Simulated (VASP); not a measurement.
# WC (P-6m2) in VASP: notebook, part 2 of 2

VASP 6.6.1. The steps go on from the part before.

## 4. Electric field gradients, PBEsol (equal xx and yy strain of +1 %)

INCAR

```
SYSTEM = WC
  PREC = Accurate
  ENCUT = 520
  EDIFF = 1E-8
  ISMEAR = -1
  SIGMA = 0.05
  LREAL = .FALSE.
  LASPH = .TRUE.
  NELM = 120
  ALGO = Normal
  ISIF = 2
  LWAVE = .FALSE.
  LCHARG = .FALSE.
  GGA = PS
  LEFG = .TRUE.
  NBANDS = 16
  GGA_COMPAT = .FALSE.
```

KPOINTS

```
Automatic mesh
0
G
  14 14 13
  0 0 0
```

POSCAR

```
WC
1.0
    2.9295064504      0.0000000000      0.0000000000
   -1.4647532252      2.5370270066      0.0000000000
    0.0000000000      0.0000000000      2.8290000000
W C
1 1
Direct
    0.0000000000      0.0000000000      0.0000000000
    0.6666666667      0.3333333333      0.5000000000
```

Potentials or basis: VASP PAW PBE potentials, release 64 (W_sv, C).

Launch:

```bash
> cat potpaw_PBE.64/W_sv/POTCAR potpaw_PBE.64/C/POTCAR > POTCAR
> mpirun -np 1 vasp_std > vasp.out
```

OUTCAR:

```text
SYSTEM = WC
   PREC = Accurate
   ENCUT = 520
   EDIFF = 1E-8
   ISMEAR = -1
   LREAL = .FALSE.
   LASPH = .TRUE.
   NELM = 120
   ISIF = 2
   GGA = PS

 ion  position               nearest neighbor table
   1  0.000  0.000  0.000-   2 2.20   2 2.20   2 2.20   2 2.20   2 2.20   2 2.20
   2  0.667  0.333  0.500-   1 2.20   1 2.20   1 2.20   1 2.20   1 2.20   1 2.20

  LATTYP: Found a hexagonal cell.
 ALAT       =     2.9295064504
 C/A-ratio  =     0.9656916781

  Lattice vectors:

 A1 = (   2.9295064504,   0.0000000000,   0.0000000000)
 A2 = (  -1.4647532252,   2.5370270066,   0.0000000000)
 A3 = (   0.0000000000,   0.0000000000,   2.8290000000)

Analysis of symmetry for initial positions (statically):
=====================================================================
 Subroutine PRICEL returns:
 Original cell was already a primitive cell.

 Routine SETGRP: Setting up the symmetry group for a
 hexagonal supercell.
[... 645 lines left out ...]
  volume of cell :       21.03
      direct lattice vectors                 reciprocal lattice vectors
     2.929506450  0.000000000  0.000000000     0.341354428  0.197081071  0.000000000
    -1.464753225  2.537027007  0.000000000     0.000000000  0.394162142  0.000000000
     0.000000000  0.000000000  2.829000000     0.000000000  0.000000000  0.353481796

 POSITION                                       TOTAL-FORCE (eV/Angst)
 -----------------------------------------------------------------------------------
      0.00000      0.00000      0.00000         0.000000     -0.000000      0.000000
      1.46475      0.84568      1.41450        -0.000000      0.000000      0.000000
 -----------------------------------------------------------------------------------
    total drift:                                0.000000     -0.000000      0.000000

  FREE ENERGIE OF THE ION-ELECTRON SYSTEM (eV)
  ---------------------------------------------------
  free  energy   TOTEN  =       -23.8899956091 eV

  energy  without entropy=      -23.8871648898  energy(sigma->0) =      -23.88858025

 Electric field gradients (V/A^2)
---------------------------------------------------------------------
 ion       V_xx      V_yy      V_zz      V_xy      V_xz      V_yz
---------------------------------------------------------------------
   1      77.161    77.162  -154.323     0.000     0.000    -0.000
   2       0.316     0.317    -0.633     0.000     0.000    -0.000
---------------------------------------------------------------------

 Electric field gradients after diagonalization (V/A^2)
 (convention: |V_zz| > |V_xx| > |V_yy|)
----------------------------------------------------------------------
 ion       V_xx      V_yy      V_zz     asymmetry (V_yy - V_xx)/ V_zz
----------------------------------------------------------------------
   1      77.162    77.161  -154.323       0.000
   2       0.317     0.316    -0.633       0.001
----------------------------------------------------------------------

           NMR quadrupolar parameters

 Cq : quadrupolar parameter    Cq=e*Q*V_zz/h
 eta: asymmetry parameters     (V_yy - V_xx)/ V_zz
 Q  : nuclear electric quadrupole moment in mb (millibarn)
----------------------------------------------------------------------
 ion       Cq(MHz)       eta       Q (mb)
----------------------------------------------------------------------
   1      -0.373       0.000       1.000
   2      -0.002       0.001       1.000
----------------------------------------------------------------------
```

OSZICAR:

```text
N       E                     dE             d eps       ncg     rms          rms(c)
DAV:   1     0.108140388075E+03    0.10814E+03   -0.93621E+03  5400   0.125E+03
DAV:   2    -0.235959450762E+02   -0.13174E+03   -0.12725E+03  6360   0.337E+02
DAV:   3    -0.267933621808E+02   -0.31974E+01   -0.31861E+01  5912   0.496E+01
DAV:   4    -0.268101598700E+02   -0.16798E-01   -0.16797E-01  7024   0.405E+00
DAV:   5    -0.268102850462E+02   -0.12518E-03   -0.12518E-03  5952   0.331E-01    0.323E+01
DAV:   6    -0.239939651527E+02    0.28163E+01   -0.53786E+00  6552   0.250E+01    0.873E+00
DAV:   7    -0.239243689233E+02    0.69596E-01   -0.39187E-01  5648   0.479E+00    0.611E+00
DAV:   8    -0.238911127502E+02    0.33256E-01   -0.69720E-02  6072   0.213E+00    0.906E-01
DAV:   9    -0.238901681661E+02    0.94458E-03   -0.28222E-03  5912   0.415E-01    0.121E-01
DAV:  10    -0.238899959305E+02    0.17224E-03   -0.29305E-04  6696   0.202E-01    0.482E-02
DAV:  11    -0.238899963575E+02   -0.42701E-06   -0.12590E-05  6008   0.334E-02    0.853E-03
DAV:  12    -0.238899956657E+02    0.69183E-06   -0.22207E-06  6016   0.120E-02    0.979E-04
DAV:  13    -0.238899956277E+02    0.38002E-07   -0.99024E-08  6296   0.263E-03    0.315E-04
DAV:  14    -0.238899956099E+02    0.17761E-07   -0.15707E-09  3712   0.382E-04    0.385E-05
DAV:  15    -0.238899956091E+02    0.80263E-09   -0.12134E-10  2888   0.115E-04
   1 F= -.23889996E+02 E0= -.23888580E+02  d E =-.283072E-02
```

It took 36 s on 1 thread of Intel Xeon (Emerald Rapids), shared host; peak memory 0.18 GiB.

What came out:

- Free energy: -23.8900 eV
- Pressure: -6.9 GPa
- Band gap on the k mesh: zero (bands 9 and 10 overlap by 1.35 eV)
- Largest electric field gradient by atom: W -154.3; C -0.6 V/Å²

Electric field gradients, principal values (V/Å²):
```tsv
atom	least	middle	greatest (by size)
1 W	77.161	77.162	-154.323
2 C	0.316	0.317	-0.633
```

Caveat: the cell differs from its parent crystal (equal xx and yy strain of +1 %); the stress differs along the axes, from -9 to -3 GPa; without QUAD_EFG the Cq values of the log hold for a quadrupole moment of 1 mb, not for the nuclei; the PAW data sets were made with another functional, which shifts forces and pressure a little; spin-orbit coupling is left out, which moves the levels of the heavy elements.
